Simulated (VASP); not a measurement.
SiB: single point with PBE

SiB:

```
CELL_PARAMETERS angstrom
0.00000 2.15590 2.15590
2.15590 0.00000 2.15590
2.15590 2.15590 0.00000
ATOMIC_POSITIONS crystal
Si 0.50000 0.50000 0.50000
B 0.00000 0.00000 0.00000
```

The cell was generated, and may not be a known phase.

- Program: VASP 6.6.1
- Task: single point
- Functional: PBE
- Potentials or basis: VASP PAW PBE potentials, release 64 (Si, B)
- Cutoff: 500 eV
- k mesh: 7 × 7 × 7
- Occupations: gaussian, width 0.2 eV
- Spin: no spin polarisation

- Pressure: 0.5 GPa
- Band gap on the k mesh: zero (an odd number of electrons rules out a gap without spin polarisation)

Levels at points of the mesh, in eV from the Fermi level:
```
           k point  band 2  band 3  band 4  band 5  band 6  band 7
(0.00, 0.00, 0.00)    2.03    2.03    2.03    8.80    8.80    8.80
```

Wall time 7.7 s on 1 thread of Intel Xeon 8259CL, on a shared host, peak memory 0.13 GiB.

Caveat: the k points lie up to 0.36 Å⁻¹ apart, too coarse for converged energies and pressures of a metal; an odd number of electrons without spin polarisation forces a metal; a magnetic or distorted state may lie lower.
